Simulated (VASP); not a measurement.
HfTe2, 6 atoms in the cell. The cell holds a slab with vacuum, 6 atoms: a = 3.905 Å, b = 3.905 Å, c = 24.680 Å, α = 90.00°, β = 90.00°, γ = 120.00°.  This cell differs from its parent crystal: layers slid over each other.

| Item | Value |
| --- | --- |
| Program | VASP 6.6.1 |
| Task | single point |
| Functional | PBE |
| Dispersion | D3(BJ) |
| Potentials or basis | VASP PAW PBE potentials, release 64 (Hf_pv, Te) |
| Cutoff | 400 eV |
| k mesh | 9 × 9 × 1 |
| Occupations | gaussian, width 0.1 eV |
| Spin | no spin polarisation |
| Dipole correction | yes |
| Further INCAR settings | ALGO = Normal; EDIFF = 1e-06; NBANDS = 31; NELMDL = -8 |

Potentials or basis: VASP PAW PBE potentials, release 64 (Hf_pv, Te).

The run is started by

```sh
$ cat potpaw_PBE.64/Hf_pv/POTCAR potpaw_PBE.64/Te/POTCAR > POTCAR
$ mpirun -np 1 vasp_std > vasp.out
```

Hardware: 1 thread of Intel(R) Xeon(R) Platinum 8488C (Sapphire Rapids) (shared host).

Q: Estimate the wall time of this run.

A: Wall time 4.1 min on 1 thread of Intel(R) Xeon(R) Platinum 8488C (Sapphire Rapids), with other jobs on the host, peak memory 0.37 GiB. Counts: scf iterations 35, k points 12.
